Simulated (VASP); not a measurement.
# SrCl2 (Fmmm) in VASP: a series of runs, part 2 of 2

VASP 6.6.1.

## 3. Single point, PBE

Contents of INCAR:

```
SYSTEM = SrCl2
PREC = Accurate
ENCUT = 520
EDIFF = 1E-6
ISMEAR = 0
SIGMA = 0.05
LREAL = .False.
LASPH = .True.
NELM = 60
ALGO = Normal
ISIF = 2
LWAVE = .False.
LCHARG = .False.
GGA = PE
NBANDS = 19
```

Contents of KPOINTS:

```
Automatic mesh
0
Gamma
  6 6 6
  0 0 0
```

Contents of POSCAR:

```
SrCl2
1.0
    0.0000000000      3.6423992198      3.4840340363
    3.4312456418      0.0000000000      3.4840340363
    3.4312456418      3.6423992198      0.0000000000
Sr Cl
1 2
Direct
    0.0000000000      0.0000000000      0.0000000000
    0.2500000000      0.2500000000      0.2500000000
    0.7500000000      0.7500000000      0.7500000000
```

Potentials or basis: VASP PAW PBE potentials, release 64 (Sr_sv, Cl).

Started as:

```bash
cat potpaw_PBE.64/Sr_sv/POTCAR potpaw_PBE.64/Cl/POTCAR > POTCAR
mpirun -np 1 vasp_std > vasp.out
```

OUTCAR:

```text
SYSTEM = SrCl2
   PREC = Accurate
   ENCUT = 520
   EDIFF = 1E-6
   ISMEAR = 0
   LREAL = .False.
   LASPH = .True.
   NELM = 60
   ISIF = 2
   GGA = PE

 ion  position               nearest neighbor table
   1  0.000  0.000  0.000-   3 3.05   2 3.05   3 3.05   2 3.05   3 3.05   2 3.05   3 3.05   2 3.05

   2  0.250  0.250  0.250-   1 3.05   1 3.05   1 3.05   1 3.05
   3  0.750  0.750  0.750-   1 3.05   1 3.05   1 3.05   1 3.05

  LATTYP: Found a face centered orthorhombic cell.
 ALAT       =     6.8624912836
 B/A-ratio  =     1.0153846154
 C/A-ratio  =     1.0615384616

  Lattice vectors:

 A1 = (   0.0000000000,   3.6423992198,  -3.4840340363)
 A2 = (   3.4312456418,   3.6423992198,   0.0000000000)
 A3 = (   3.4312456418,   0.0000000000,  -3.4840340363)

Analysis of symmetry for initial positions (statically):
=====================================================================
 Subroutine PRICEL returns:
 Original cell was already a primitive cell.

 Routine SETGRP: Setting up the symmetry group for a
 face centered orthorhombic supercell.

 Subroutine GETGRP returns: Found  8 space group operations
[... 166 lines left out ...]
  energy without entropy =      -12.76543806  energy(sigma->0) =      -12.76543806

 E-fermi :   0.4838     XC(G=0):  -8.1738

 val. band max:        0.1582624304   @ k =   0.0000   0.5000   0.5000
 cond. band min:       5.1482239384   @ k =   0.0000   0.0000   0.0000
 fundamental gap:      4.9899615080
 Fermi energy:         0.4838348805

 k-point     1 :       0.0000    0.0000    0.0000
  band No.  band energies     occupation
      1     -32.9912      2.00000
      2     -14.9786      2.00000
      3     -14.9743      2.00000
      4     -14.9603      2.00000
      5     -13.2333      2.00000
      6     -12.4209      2.00000
[... 505 lines left out ...]
      6     -12.6246      2.00000
[... 11 lines left out ...]
     18       8.5613      0.00000
     19       9.6575      0.00000

 [... further k-points ...]

------------------------ aborting loop because EDIFF is reached ----------------------------------------

  FORCE on cell =-STRESS in cart. coord.  units (eV):
  Direction    XX          YY          ZZ          XY          YZ          ZX
  --------------------------------------------------------------------------------------
  -------------------------------------------------------------------------------------
  Total        0.7692870     -0.8386958      0.3409895      0.0000000      0.0000000     -0.0000000
  in kB       14.1529593    -15.4299074      6.2733544      0.0000000      0.0000000     -0.0000000
  external PRESSURE =       1.6654688 kB  Pullay stress =       0.0000000 kB

 VOLUME and BASIS-vectors are now :
 -----------------------------------------------------------------------------
  energy-cutoff  :      520.00
  volume of cell :       87.09
      direct lattice vectors                 reciprocal lattice vectors
     0.000000000  3.642399220  3.484034036    -0.145719675  0.137272158  0.143511801
     3.431245642  0.000000000  3.484034036     0.145719675 -0.137272158  0.143511801
     3.431245642  3.642399220  0.000000000     0.145719675  0.137272158 -0.143511801

 POSITION                                       TOTAL-FORCE (eV/Angst)
 -----------------------------------------------------------------------------------
      0.00000      0.00000      0.00000        -0.000000     -0.000000     -0.000000
      1.71562      1.82120      1.74202        -0.000000      0.000000      0.000000
      5.14687      5.46360      5.22605         0.000000     -0.000000     -0.000000
 -----------------------------------------------------------------------------------
    total drift:                               -0.000000     -0.000000      0.000000

  FREE ENERGIE OF THE ION-ELECTRON SYSTEM (eV)
  ---------------------------------------------------
  free  energy   TOTEN  =       -12.7654380613 eV

  energy  without entropy=      -12.7654380613  energy(sigma->0) =      -12.76543806
```

Wall time 2.7 min (1 thread of Oxide Virtual Turin-like, shared host); peak memory 0.23 GiB.

What came out:

```
Free energy            : -12.7654 eV
Pressure               : 0.2 GPa
Band gap on the k mesh : 4.99 eV (least direct gap 5.28 eV)
```

Stress tensor (GPa, compression positive):
```
 1.42  0.00  0.00
 0.00 -1.54  0.00
 0.00  0.00  0.63
```

Levels at points of the mesh, in eV from the valence-band top:
| k point | band 10 | band 11 | band 12 | band 13 | band 14 | band 15 |
| --- | --- | --- | --- | --- | --- | --- |
| (0.00, 0.00, 0.00) | -0.73 | -0.42 | -0.29 | 4.99 | 5.84 | 6.12 |
| (0.50, 0.00, 0.00) | -1.44 | -1.19 | -1.15 | 6.47 | 6.55 | 7.22 |
| (0.50, 0.50, 0.00) | -0.80 | -0.31 | -0.09 | 5.32 | 6.87 | 7.38 |
| (0.50, 0.00, 0.50) | -0.52 | -0.38 | -0.34 | 5.34 | 6.55 | 7.37 |
| (0.00, 0.50, 0.50) | -0.77 | -0.41 | 0.00 | 5.33 | 6.98 | 7.37 |

Caveat: the cell differs from its parent crystal (strain +e along x and -e along y -0.0300, strain +e along z and -e/2 along x and y -0.0100). A k mesh can miss the band edges.

## 4. Single point, PBE

Contents of INCAR:

```
SYSTEM = SrCl2
PREC     = Accurate       ! precision mode
ENCUT    = 520            ! plane-wave cutoff, eV
EDIFF    = 1E-6           ! SCF threshold, eV
ISMEAR   = 0              ! smearing method
SIGMA    = 0.05           ! smearing width, eV
LREAL    = .FALSE.        ! projectors in reciprocal space
LASPH    = .TRUE.         ! aspherical terms in the spheres
NELM     = 100            ! most SCF steps
ALGO     = Normal         ! electronic algorithm
ISIF     = 2              ! what is computed and relaxed
LWAVE    = .FALSE.        ! write WAVECAR
LCHARG   = .TRUE.         ! write CHGCAR
GGA      = PE             ! functional
LELF     = .TRUE.         ! ELF
LVHAR    = .TRUE.       
NBANDS   = 19             ! bands
```

Contents of KPOINTS:

```
regular mesh
0
G
  6 6 6
  0 0 0
```

Contents of POSCAR:

```
SrCl2
1.0
    0.0000000000      3.6072069568      3.4136495103
    3.5368224308      0.0000000000      3.4136495103
    3.5368224308      3.6072069568      0.0000000000
Sr Cl
1 2
Direct
    0.0000000000      0.0000000000      0.0000000000
    0.2500000000      0.2500000000      0.2500000000
    0.7500000000      0.7500000000      0.7500000000
```

Started as:

```bash
cat potpaw_PBE.64/Sr_sv/POTCAR potpaw_PBE.64/Cl/POTCAR > POTCAR
mpirun -np 1 vasp_std > vasp.out
```

Wall time 2.5 min (1 thread of Oxide Virtual Turin-like, shared host); peak memory 0.24 GiB.

The run converged. Its results:

```yaml
Free_energy: -12.7701 eV
Pressure: 0.2 GPa
Band_gap_on_the_k_mesh: 4.99 eV (least direct gap 5.27 eV)
```

Stress tensor (GPa, compression positive):
```
-0.12  0.00  0.00
 0.00 -1.08  0.00
 0.00  0.00  1.68
```

Levels at points of the mesh, in eV from the valence-band top:
| k point | band 10 | band 11 | band 12 | band 13 | band 14 | band 15 |
| --- | --- | --- | --- | --- | --- | --- |
| (0.00, 0.00, 0.00) | -0.70 | -0.56 | -0.28 | 4.99 | 5.77 | 6.10 |
| (0.50, 0.00, 0.00) | -1.47 | -1.22 | -1.18 | 6.45 | 6.52 | 7.19 |
| (0.50, 0.50, 0.00) | -0.72 | -0.56 | 0.00 | 5.31 | 6.98 | 7.33 |
| (0.50, 0.00, 0.50) | -0.66 | -0.35 | -0.32 | 5.31 | 6.59 | 7.35 |
| (0.00, 0.50, 0.50) | -0.79 | -0.32 | -0.21 | 5.30 | 6.73 | 7.35 |

Caveat: the cell differs from its parent crystal (strain +e along x and -e along y -0.0100, strain +e along z and -e/2 along x and y -0.0300).

## 5. Single point, PBE

Contents of INCAR:

```
SYSTEM = SrCl2
  PREC = Accurate
  ENCUT = 520
  EDIFF = 1E-6
  ISMEAR = 0
  SIGMA = 0.05
  LREAL = .FALSE.
  LASPH = .TRUE.
  NELM = 80
  ALGO = Normal
  ISIF = 2
  LWAVE = .FALSE.
  LCHARG = .TRUE.
  GGA = PE
  LELF = .TRUE.
  LVHAR = .TRUE.
  NBANDS = 19
```

KPOINTS is that of step 4.

Contents of POSCAR:

```
SrCl2
1.0
    0.0000000000      3.6775914828      3.4136495103
    3.4664379048      0.0000000000      3.4136495103
    3.4664379048      3.6775914828      0.0000000000
Sr Cl
1 2
Direct
    0.0000000000      0.0000000000      0.0000000000
    0.2500000000      0.2500000000      0.2500000000
    0.7500000000      0.7500000000      0.7500000000
```

Started as:

```bash
cat potpaw_PBE.64/Sr_sv/POTCAR potpaw_PBE.64/Cl/POTCAR > POTCAR
mpirun -np 1 vasp_std > vasp.out
```

Wall time 2.2 min (1 thread of Oxide Virtual Turin-like, shared host); peak memory 0.23 GiB.

It converged, with:

```
Free energy            : -12.7497 eV
Pressure               : 0.2 GPa
Band gap on the k mesh : 4.90 eV (least direct gap 5.19 eV)
```

Stress tensor (GPa, compression positive):
```
 0.89  0.00  0.00
 0.00 -2.00  0.00
 0.00  0.00  1.70
```

Levels at points of the mesh, in eV from the valence-band top:
| k point | band 10 | band 11 | band 12 | band 13 | band 14 | band 15 |
| --- | --- | --- | --- | --- | --- | --- |
| (0.00, 0.00, 0.00) | -0.83 | -0.42 | -0.29 | 4.90 | 5.80 | 6.12 |
| (0.50, 0.00, 0.00) | -1.48 | -1.23 | -1.18 | 6.42 | 6.51 | 7.16 |
| (0.50, 0.50, 0.00) | -0.87 | -0.40 | 0.00 | 5.27 | 6.97 | 7.34 |
| (0.50, 0.00, 0.50) | -0.53 | -0.43 | -0.39 | 5.30 | 6.44 | 7.34 |
| (0.00, 0.50, 0.50) | -0.91 | -0.29 | -0.10 | 5.27 | 6.86 | 7.35 |

Caveat: the cell differs from its parent crystal (strain +e along x and -e along y -0.0300, strain +e along z and -e/2 along x and y -0.0300). A k mesh can miss the band edges.

## 6. Summary

```csv
cell,gap on the mesh (eV),pressure (GPa)
"a = 5.102, b = 4.957, c = 4.880 Å, angles 62.5, 59.5, 58.0°, 3 atoms",4.75,0.2
"a = 5.040, b = 4.890, c = 5.004 Å, angles 61.2, 58.3, 60.5°, 3 atoms",4.99,0.2
"a = 4.966, b = 4.915, c = 5.052 Å, angles 59.8, 58.8, 61.5°, 3 atoms",4.99,0.2
"a = 5.018, b = 4.865, c = 5.054 Å, angles 60.7, 57.8, 61.5°, 3 atoms",4.90,0.2
```

Alike in all rows: task single point; level PBE; potentials or basis VASP PAW PBE potentials, release 64 (Sr_sv, Cl); no spin polarisation; k mesh 6 × 6 × 6; cutoff (eV) 520; smearing gaussian 0.05 eV.

Total energies depend on the potentials used, so only differences within one code and one set of settings carry meaning.
